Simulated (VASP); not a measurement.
Runs of VASP 6.6.1 on Si. The structure is that of space group I4_1/amd (No. 141), or close to it. The cells are those of the table. 

```tsv
cell	gap on the mesh (eV)	pressure (GPa)
a = 3.663, b = 3.663, c = 3.665 Å, angles 97.6, 97.6, 137.2°, 2 atoms	none	-0.3
a = 3.712, b = 3.712, c = 3.714 Å, angles 97.6, 97.6, 137.2°, 2 atoms	none	(b)
a = 3.614, b = 3.614, c = 3.616 Å, angles 97.6, 97.6, 137.2°, 2 atoms	none	(a)
a = 3.759, b = 3.759, c = 3.761 Å, angles 97.6, 97.6, 137.2°, 2 atoms	none	-7.0
a = 3.510, b = 3.510, c = 3.512 Å, angles 97.6, 97.6, 137.2°, 2 atoms	none	17.4
```

Alike in all rows: task single point; level RPBE; potentials or basis VASP PAW PBE potentials, release 64 (Si); no spin polarisation; k mesh 15 × 15 × 10; cutoff (eV) 520; smearing fermi-dirac 0.1 eV.

Question: Estimate the missing entries.

Answer: (a) 4.3; (b) -4.0.

Caveats: the PAW data sets were made with another functional, which shifts forces and pressure a little; the cell stands under tension (at least some runs); the cell stands under pressure (at least some runs).

A gap of «none» marks levels without a gap at the run's occupations.

Cost: 5 timed runs behind this (RPBE single point; inputs of 2 atoms) took 65 to 93 s of wall time each (median 71 s), on one MPI rank of Intel Xeon 6975P-C (Granite Rapids). Launch command: `mpirun -np 1 vasp_std > vasp.out`. The hosts were shared with other jobs.
